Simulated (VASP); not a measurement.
A run of VASP 6.6.1:

Contents of INCAR:

```
SYSTEM = TiPbO3
  GGA = RE
  ISMEAR = 0
  SIGMA = 0.03
  LWAVE = .FALSE.
  LCHARG = .FALSE.
  ISIF = 2
  PREC = Accurate
  LASPH = .TRUE.
  LREAL = .FALSE.
  ALGO = Normal
  EDIFF = 1E-6
  NELM = 120
  GGA_COMPAT = .FALSE.
  ENCUT = 520
  EFERMI = MIDGAP
  NBANDS = 35
```

The input KPOINTS:

```
Automatic mesh
0
Gamma
  6 6 6
  0 0 0
```

The input POSCAR:

```
TiPbO3
1.0
    3.9690490000      0.0000000000      0.0000000000
    0.0000000000      3.9690490000      0.0000000000
    0.0000000000      0.0000000000      3.9690490000
Pb Ti O
1 1 3
Direct
    0.0000000000      0.0000000000      0.0000000000
    0.5000000000      0.5000000000      0.5000000000
    0.0000000000      0.5000000000      0.5000000000
    0.5000000000      0.5000000000      0.0000000000
    0.5000000000      0.0000000000      0.5000000000
```

Potentials or basis: VASP PAW PBE potentials, release 64 (Pb_d, Ti_sv, O).

Command:

```console
$ cat potpaw_PBE.64/Pb_d/POTCAR potpaw_PBE.64/Ti_sv/POTCAR potpaw_PBE.64/O/POTCAR > POTCAR
$ mpirun -np 1 vasp_std > vasp.out
```

Hardware: 1 thread of Intel(R) Xeon(R) 6975P-C (Granite Rapids), on a shared host.

**Question.** How long does it take, and how much memory?

**Answer.** Wall time 21 s on 1 thread of Intel(R) Xeon(R) 6975P-C (Granite Rapids) (shared host), peak memory 0.19 GiB. Counts: scf iterations 16, k points 20.
